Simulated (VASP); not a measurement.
Input of a VASP 6.6.1 run:

Contents of INCAR:

```
  PREC = Accurate
  ENCUT = 500
  EDIFF = 1E-6
  ISMEAR = 0
  SIGMA = 0.05
  LREAL = False
  LASPH = True
  NELM = 120
  ALGO = Normal
  ISIF = 2
  LWAVE = False
  LCHARG = False
  GGA = PS
  NBANDS = 26
  GGA_COMPAT = False
```

File KPOINTS:

```
Automatic mesh
0
Gamma
  12 12 12
```

File POSCAR:

```
Ga2AsP
1.0
    1.9022474175      1.0982630586      6.6008865127
   -1.9022474175      1.0982630586      6.6008865127
    0.0000000000     -2.1965261172      6.6008865127
Ga P As
2 1 1
Direct
    0.9975033830      0.9975033830      0.9975033830
    0.5025786384      0.5025786384      0.5025786384
    0.6251109481      0.6251109481      0.6251109481
    0.1248070204      0.1248070204      0.1248070204
```

Potentials or basis: VASP PAW PBE potentials, release 64 (Ga_d, P, As).

The run is started by

```sh
$ cat potpaw_PBE.64/Ga_d/POTCAR potpaw_PBE.64/P/POTCAR potpaw_PBE.64/As/POTCAR > POTCAR
$ mpirun -np 1 vasp_std > vasp.out
```

(1) Predict the pressure.

(2) Predict the band gap on the k mesh.

Answers

(1) 3.1 GPa.

(2) 0.87 eV (least direct gap 0.98 eV).

Caveat: the cell differs from its parent crystal (strain -0.030 along x and y, +0.030 along z); the stress differs along the axes, from -4 to 6 GPa; the PAW data sets were made with another functional, which shifts forces and pressure a little.

Time and hardware: the PBEsol single point behind this (4 atoms in its input) needed 32 min on one MPI rank of virtual AMD Turin. The host was shared with other jobs, which can slow a run.
